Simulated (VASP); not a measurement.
# Ga7As8Pd (F-43m) in VASP: further runs

Runs on Ga7As8Pd. Level: PBEsol. Tasks: single point.

All numbers are computed with VASP 6.6.1; they aren't measurements. Logs are shortened: lines on timing, memory, paths and dates and some standing lists are left out, and cuts for length are marked.

### 1 The cell of the first run

Symmetry: F-43m, No. 216, cubic system. Conventional cell: a = 11.307 Å, b = 11.307 Å, c = 11.307 Å, α = 90.00°, β = 90.00°, γ = 90.00°. Pd (site symmetry -43m) has 4 As at 2.41 Å within 3.2 Å. Ga (site symmetry 2mm) has 4 As at 2.45 to 2.46 Å within 3.2 Å. Ga (site symmetry -43m) has 4 As at 2.45 Å within 3.2 Å. As (site symmetry 3m) has 1 Pd at 2.41 Å and 3 Ga at 2.46 Å within 3.2 Å. Within 3.2 Å of As (site symmetry 3m) lie 4 Ga at 2.45 Å.

### 2 Single point, PBEsol, collinear spin, zero start

Contents of INCAR:

```
PREC = Accurate ; ENCUT = 520
EDIFF = 1E-6 ; ISMEAR = 0
SIGMA = 0.05 ; LREAL = Auto
LASPH = T ; NELM = 150
ALGO = Normal ; ISIF = 2
LWAVE = F ; LCHARG = F
ISPIN = 2 ; MAGMOM = 0 0 0 0 0 0 0 0 0 0 0 0 0 0 0 0
LORBIT = 11 ; LMAXMIX = 4
GGA = PS ; NBANDS = 88
```

Contents of KPOINTS:

```
regular mesh
0
Gamma
  3 3 3
```

Contents of POSCAR:

```
Ga7As8Pd
1.0
    0.0000000000      5.6537000000      5.6537000000
    5.6537000000      0.0000000000      5.6537000000
    5.6537000000      5.6537000000      0.0000000000
Pd Ga As
1 7 8
Direct
    0.0000000000      0.0000000000      1.0000000000
    0.0005118108      0.0005118108      0.4994881892
    0.0005118108      0.4994881892      0.0005118108
    0.0005118108      0.4994881892      0.4994881892
    0.4994881892      0.0005118108      0.0005118108
    0.4994881892      0.0005118108      0.4994881892
    0.4994881892      0.4994881892      0.0005118108
    0.5000000000      0.5000000000      0.5000000000
    0.1232025839      0.1232025839      0.1232025839
    0.1232025839      0.1232025839      0.6303922483
    0.1232025839      0.6303922483      0.1232025839
    0.1247390305      0.6250869898      0.6250869898
    0.6303922483      0.1232025839      0.1232025839
    0.6250869898      0.1247390305      0.6250869898
    0.6250869898      0.6250869898      0.1247390305
    0.6250869898      0.6250869898      0.6250869898
```

Potentials or basis: VASP PAW PBE potentials, release 64 (Pd, Ga_d, As).

Command:

```
> cat potpaw_PBE.64/Pd/POTCAR potpaw_PBE.64/Ga_d/POTCAR potpaw_PBE.64/As/POTCAR > POTCAR
> mpirun -np 1 vasp_std > vasp.out
```

OUTCAR:

```text
PREC = Accurate
   ENCUT = 520
   EDIFF = 1E-6
   ISMEAR = 0
   LREAL = Auto
   LASPH = T
   NELM = 150
   ISIF = 2
   ISPIN = 2
   LORBIT = 11
   GGA = PS

 ion  position               nearest neighbor table
   1  0.000  0.000  0.000-  10 2.41  11 2.41  13 2.41   9 2.41
   2  0.001  0.001  0.499-  12 2.45  14 2.45   9 2.46  10 2.46
   3  0.001  0.499  0.001-  15 2.45  12 2.45   9 2.46  11 2.46
   4  0.001  0.499  0.499-  12 2.45  16 2.45  10 2.46  11 2.46
   5  0.499  0.001  0.001-  15 2.45  14 2.45   9 2.46  13 2.46
   6  0.499  0.001  0.499-  14 2.45  16 2.45  10 2.46  13 2.46
[... 8 lines left out ...]
  15  0.625  0.625  0.125-   8 2.45   7 2.45   3 2.45   5 2.45
  16  0.625  0.625  0.625-   8 2.45   6 2.45   7 2.45   4 2.45

  LATTYP: Found a face centered cubic cell.
 ALAT       =    11.3074000000

  Lattice vectors:

 A1 = (   0.0000000000,   5.6537000000,   5.6537000000)
 A2 = (   5.6537000000,   0.0000000000,   5.6537000000)
 A3 = (   5.6537000000,   5.6537000000,   0.0000000000)

Analysis of symmetry for initial positions (statically):
=====================================================================
 Subroutine PRICEL returns:
 Original cell was already a primitive cell.

 Routine SETGRP: Setting up the symmetry group for a
 face centered cubic supercell.

 Subroutine GETGRP returns: Found 24 space group operations
 (whereof 24 operations were pure point group operations)
 out of a pool of 48 trial point group operations.

The static configuration has the point symmetry T_d .

Analysis of symmetry for dynamics (positions and initial velocities):
=====================================================================
 Subroutine PRICEL returns:
 Original cell was already a primitive cell.

 Routine SETGRP: Setting up the symmetry group for a
 face centered cubic supercell.

 Subroutine GETGRP returns: Found 24 space group operations
 (whereof 24 operations were pure point group operations)
 out of a pool of 48 trial point group operations.

The dynamic configuration has the point symmetry T_d .

Analysis of structural, dynamic, and magnetic symmetry:
=====================================================================
 Subroutine PRICEL returns:
 Original cell was already a primitive cell.

 Routine SETGRP: Setting up the symmetry group for a
 face centered cubic supercell.

 Subroutine GETGRP returns: Found 24 space group operations
 (whereof 24 operations were pure point group operations)
 out of a pool of 48 trial point group operations.
[... 152 lines left out ...]
  ext. energy  EPLUGINS =         0.00000000
  ---------------------------------------------------
  free energy    TOTEN  =       -74.29523899 eV

  energy without entropy =      -74.28622409  energy(sigma->0) =      -74.29073154

 E-fermi :   4.1018     XC(G=0):  -9.8330

 val. band max:        3.3559077005   @ k =   0.0000   0.0000   0.0000
 cond. band min:       4.1305110951   @ k =   0.3333   0.3333   0.0000
 fundamental gap:      0.7746033946
 Fermi energy:         4.1017967843

 spin component 1

 k-point     1 :       0.0000    0.0000    0.0000
  band No.  band energies     occupation
      1     -10.9922      1.00000
      2     -10.9922      1.00000
      3     -10.9922      1.00000
      4     -10.9676      1.00000
      5     -10.9430      1.00000
      6     -10.9430      1.00000
[... 329 lines left out ...]
     81       7.7571      0.00000
     82       7.8184      0.00000
 Fermi energy:         4.1017967843

 spin component 2

 k-point     1 :       0.0000    0.0000    0.0000
  band No.  band energies     occupation
      1     -10.9921      1.00000
      2     -10.9921      1.00000
      3     -10.9921      1.00000
      4     -10.9676      1.00000
      5     -10.9430      1.00000
      6     -10.9430      1.00000
[... 329 lines left out ...]
     81       7.7571      0.00000
     82       7.8184      0.00000
 [bands above 82 left out]

------------------------ aborting loop because EDIFF is reached ----------------------------------------

  FORCE on cell =-STRESS in cart. coord.  units (eV):
  Direction    XX          YY          ZZ          XY          YZ          ZX
  --------------------------------------------------------------------------------------
  -------------------------------------------------------------------------------------
  Total       -0.3183276     -0.3183276     -0.3183276      0.0000000      0.0000000      0.0000000
  in kB       -1.4110964     -1.4110964     -1.4110964      0.0000000      0.0000000      0.0000000
  external PRESSURE =      -1.4110964 kB  Pullay stress =       0.0000000 kB

 VOLUME and BASIS-vectors are now :
 -----------------------------------------------------------------------------
  energy-cutoff  :      520.00
  volume of cell :      361.43
      direct lattice vectors                 reciprocal lattice vectors
     0.000000000  5.653700000  5.653700000    -0.088437660  0.088437660  0.088437660
     5.653700000  0.000000000  5.653700000     0.088437660 -0.088437660  0.088437660
     5.653700000  5.653700000  0.000000000     0.088437660  0.088437660 -0.088437660

 POSITION                                       TOTAL-FORCE (eV/Angst)
 -----------------------------------------------------------------------------------
      0.00000      0.00000      0.00000        -0.000000     -0.000000     -0.000000
      2.82685      2.82685      0.00579        -0.000000     -0.000000     -0.008917
      2.82685      0.00579      2.82685        -0.000000     -0.008917     -0.000000
      5.64791      2.82685      2.82685         0.008917     -0.000000     -0.000000
      0.00579      2.82685      2.82685        -0.008917     -0.000000     -0.000000
      2.82685      5.64791      2.82685        -0.000000      0.008917     -0.000000
[... 8 lines left out ...]
      4.23929      4.23929      7.06811         0.002811      0.002811     -0.002811
      7.06811      7.06811      7.06811        -0.002811     -0.002811     -0.002811
 -----------------------------------------------------------------------------------
    total drift:                                0.000000      0.000000      0.000001

  FREE ENERGIE OF THE ION-ELECTRON SYSTEM (eV)
  ---------------------------------------------------
  free  energy   TOTEN  =       -74.2952389875 eV

  energy  without entropy=      -74.2862240857  energy(sigma->0) =      -74.29073154

 total charge

# of ion       s       p       d       tot
------------------------------------------
    1        0.533   0.523   8.551   9.607
    2        0.896   0.790   9.990  11.676
    3        0.896   0.790   9.990  11.676
    4        0.896   0.790   9.990  11.676
    5        0.896   0.790   9.990  11.676
    6        0.896   0.790   9.990  11.676
[... 8 lines left out ...]
   15        1.213   1.585   0.031   2.828
   16        1.213   1.585   0.031   2.828
--------------------------------------------------
tot         16.573  18.451  78.788 113.812

 magnetization (x)

# of ion       s       p       d       tot
------------------------------------------
    1        0.000  -0.000  -0.000  -0.000
    2       -0.000  -0.000   0.000  -0.000
    3       -0.000  -0.000   0.000  -0.000
    4       -0.000  -0.000   0.000  -0.000
    5       -0.000  -0.000   0.000  -0.000
    6       -0.000  -0.000   0.000  -0.000
[... 8 lines left out ...]
   15       -0.000  -0.000   0.000  -0.000
   16       -0.000  -0.000   0.000  -0.000
--------------------------------------------------
tot         -0.000  -0.000   0.000  -0.000
```

stdout:

```text
POSCAR found type information on POSCAR PdGaAs
 POSCAR found :  3 types and      16 ions
 scaLAPACK will be used
 -----------------------------------------------------------------------------
|                                                                             |
|                                                                             |
|     You enforced a specific xc type in the INCAR file but a different       |
|     I HOPE YOU KNOW WHAT YOU ARE DOING!                                     |
|                                                                             |
 -----------------------------------------------------------------------------

 LDA part: xc-table for (Slater+PW92), standard interpolation
 POSCAR, INCAR and KPOINTS ok, starting setup
 FFT: planning ... GRIDC
 FFT: planning ... GRID_SOFT
 FFT: planning ... GRID
 WAVECAR not read
 entering main loop
```

It took 4.4 min on 1 thread of Intel Xeon 6975P-C (Granite Rapids), shared host; peak memory 0.73 GiB.

Results:

* Free energy: -74.2952 eV
* Pressure: -0.1 GPa
* Largest force: 0.082 eV/Å
* Net moment: 0.00 μB per cell
* Valence electrons inside the program's atomic spheres: Pd 9.61; Ga 11.68; As 2.79, 2.83 (each value once)

Forces on the atoms (eV/Å):
```
Pd   0.000  0.000  0.000
Ga   0.000  0.000 -0.009
Ga   0.000 -0.009  0.000
Ga   0.009  0.000  0.000
Ga  -0.009  0.000  0.000
Ga   0.000  0.009  0.000
Ga   0.000  0.000  0.009
Ga   0.000  0.000  0.000
As  -0.048 -0.048 -0.048
As   0.048  0.048 -0.048
As   0.048 -0.048  0.048
As  -0.003  0.003  0.003
As  -0.048  0.048  0.048
As   0.003 -0.003  0.003
As   0.003  0.003 -0.003
As  -0.003 -0.003 -0.003
```

Levels at points of the mesh, in eV from the Fermi level:
Spin up:
```tsv
k point	band 66	band 67	band 68	band 69	band 70	band 71	band 72	band 73	band 74	band 75
(0.00, 0.00, 0.00)	-1.12	-0.75	-0.75	-0.75	0.34	0.69	0.69	0.69	0.87	0.87
```
Spin down:
```csv
k point,band 67,band 68,band 69,band 70,band 71,band 72,band 73,band 74
"(0.00, 0.00, 0.00)",-0.75,-0.75,-0.75,0.34,0.69,0.69,0.69,0.87
```

Caveat: no moment was typed at the start, so none could form; the PAW data sets were made with another functional, which shifts forces and pressure a little.

### 3 Single point, PBEsol, collinear spin

Contents of INCAR:

```
SYSTEM = Ga7As8Pd
  ALGO = Normal
  EDIFF = 1E-6
  ENCUT = 520
  GGA = PS
  ISIF = 2
  ISMEAR = 0
  ISPIN = 2
  LASPH = .True.
  LCHARG = .False.
  LMAXMIX = 4
  LORBIT = 11
  LREAL = Auto
  LWAVE = .False.
  MAGMOM = 3 0 0 0 0 0 0 0 0 0 0 0 0 0 0 0
  NBANDS = 88
  NELM = 150
  PREC = Accurate
  SIGMA = 0.05
```

Contents of KPOINTS:

```
k-points
0
Gamma
  3 3 3
  0 0 0
```

POSCAR is that of step 2.

Potentials or basis: VASP PAW PBE potentials, release 64 (Pd, Ga_d, As).

Command:

```
> cat potpaw_PBE.64/Pd/POTCAR potpaw_PBE.64/Ga_d/POTCAR potpaw_PBE.64/As/POTCAR > POTCAR
> mpirun -np 1 vasp_std > vasp.out
```

Run time: 4.6 min. Hardware: 1 thread of Intel Xeon 6975P-C (Granite Rapids), shared host; peak memory 0.73 GiB.

The run converged. Its results:

```yaml
Free_energy: -74.2952 eV
Pressure: -0.2 GPa
Largest_force: 0.082 eV/Å
Net_moment: 0.00 μB per cell
Valence_electrons_inside_the_program's_atomic_spheres: Pd 9.61; Ga 11.68; As 2.79, 2.83 (each value once)
```

Forces in eV/Å, atoms in the order of the input:
```
Pd   0.000  0.000  0.000
Ga   0.000  0.000 -0.009
Ga   0.000 -0.009  0.000
Ga   0.009  0.000  0.000
Ga  -0.009  0.000  0.000
Ga   0.000  0.009  0.000
Ga   0.000  0.000  0.009
Ga   0.000  0.000  0.000
As  -0.047 -0.047 -0.047
As   0.047  0.047 -0.047
As   0.047 -0.047  0.047
As  -0.003  0.003  0.003
As  -0.047  0.047  0.047
As   0.003 -0.003  0.003
As   0.003  0.003 -0.003
As  -0.003 -0.003 -0.003
```

Levels at points of the mesh, in eV from the Fermi level:
Spin up:
```tsv
k point	band 67	band 68	band 69	band 70	band 71	band 72	band 73	band 74
(0.00, 0.00, 0.00)	-0.75	-0.75	-0.75	0.34	0.69	0.69	0.69	0.87
```
Spin down:
```
           k point  band 68  band 69  band 70  band 71  band 72  band 73
(0.00, 0.00, 0.00)    -0.75    -0.75     0.34     0.69     0.69     0.69
```

Caveat: the PAW data sets were made with another functional, which shifts forces and pressure a little.
